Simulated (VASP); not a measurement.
**Sr4TmSi: single point with PBE**

Crystal: Sr4TmSi.

```
CELL_PARAMETERS angstrom
5.91463 -6.29122 0.00000
5.91463 6.29122 0.00000
0.00000 0.00000 3.91155
ATOMIC_POSITIONS crystal
Sr 0.70235 0.70235 0.00000
Sr 0.74886 0.25114 0.50000
Sr 0.25114 0.74886 0.50000
Sr 0.29765 0.29765 0.00000
Tm 0.00000 0.00000 0.00000
Si 0.50000 0.50000 0.50000
```

The cell was generated, and may not be a known phase.

```json
{
 "Program": "VASP 6.6.1",
 "Task": "single point",
 "Functional": "PBE",
 "Potentials or basis": "VASP PAW PBE potentials, release 64 (Sr_sv, Tm_3, Si), 4f in core",
 "Cutoff": "500 eV",
 "k mesh": "4 × 4 × 8",
 "Occupations": "gaussian, width 0.1 eV",
 "Spin": "no spin polarisation"
}
```

The pressure is 0.0 GPa. The largest force is 0.006 eV/Å and the band gap on the k mesh is zero (an odd number of electrons rules out a gap without spin polarisation).

Forces on the atoms (eV/Å):
```
Sr   0.005  0.000  0.000
Sr   0.000  0.006  0.000
Sr   0.000 -0.006  0.000
Sr  -0.005  0.000  0.000
Tm   0.000  0.000  0.000
Si   0.000  0.000  0.000
```

Levels at points of the mesh, in eV from the Fermi level:
```tsv
k point	band 24	band 25	band 26	band 27	band 28	band 29
(0.00, 0.00, 0.00)	-1.06	-0.57	-0.29	-0.22	0.26	0.51
(0.50, 0.00, 0.00)	-1.60	-0.73	-0.56	-0.12	0.49	0.77
(0.50, 0.50, 0.00)	-0.74	-0.68	-0.29	-0.01	0.23	0.65
(0.00, 0.00, 0.50)	-1.13	-0.42	-0.31	0.08	0.19	0.65
(0.50, 0.00, 0.50)	-1.13	-0.38	-0.18	0.04	0.25	0.47
(0.50, 0.50, 0.50)	-1.01	-0.29	-0.13	-0.03	0.36	0.46
```

Run time: 8 min on 1 thread of Intel(R) Xeon(R) Platinum 8259CL CPU @ 2.50GHz (Skylake/Cascade Lake), with other jobs on the host, peak memory 0.55 GiB.

Caveat: spin-orbit coupling is left out, which moves the levels of the heavy elements; the 4f electrons are frozen in the core, so they carry no moment and show no levels. Spin polarisation is off, so any magnetic state and its effect on volume and gap are missing.
